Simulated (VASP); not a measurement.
Wanted: the native input for a VASP 6.6.1 run.

```
Task                   : single point
Functional             : PBEsol
Potentials or basis    : VASP PAW PBE potentials, release 64 (Sn_d)
Cutoff                 : 520 eV
k mesh                 : 16 × 16 × 16
Occupations            : gaussian, width 0.15 eV
Spin                   : no spin polarisation
Dipole correction      : no
Further INCAR settings : ALGO = Fast; EDIFF = 1e-06; NBANDS = 21
```

The structure of Sn lies in POSCAR:

```
Sn
1.0
   -2.9301448179      2.9401404553      1.5809261111
    2.9501360927     -2.9401404553      1.6176778667
    2.9301448179      2.9401404553     -1.5809261111
Sn
2
Direct
    0.7500000000      0.2500000000      0.5000000000
    0.0000000000      0.0000000000      0.0000000000
```

This cell differs from its parent crystal: strain +0.0125 x Voigt [0, 0, 0, 0, 1, 0].

The input as run:

INCAR

```
PREC = Accurate ; ENCUT = 520
EDIFF = 1E-6 ; ISMEAR = 0
SIGMA = 0.15 ; LREAL = F
LASPH = T ; NELM = 60
ALGO = Fast ; ISIF = 2
LWAVE = F ; LCHARG = F
GGA = PS ; NBANDS = 21
```

KPOINTS

```
regular mesh
0
Gamma
  16 16 16
```

Potentials or basis: VASP PAW PBE potentials, release 64 (Sn_d).

Launch:

```bash
$ cat potpaw_PBE.64/Sn_d/POTCAR > POTCAR
$ mpirun -np 1 vasp_std > vasp.out
```

It gave:

```yaml
Pressure: -1.5 GPa
Largest_force: 0.022 eV/Å
Band_gap_on_the_k_mesh: zero (bands 14 and 15 overlap by 4.21 eV)
```

Caveat: the cell differs from its parent crystal (strain +0.0125 x Voigt [0, 0, 0, 0, 1, 0]); the PAW data sets were made with another functional, which shifts forces and pressure a little; spin-orbit coupling is left out, which moves the levels of the heavy elements.

Run time: 11 min on 1 thread of Intel(R) Xeon(R) 6975P-C (Granite Rapids), with other jobs on the host, peak memory 1 GiB.
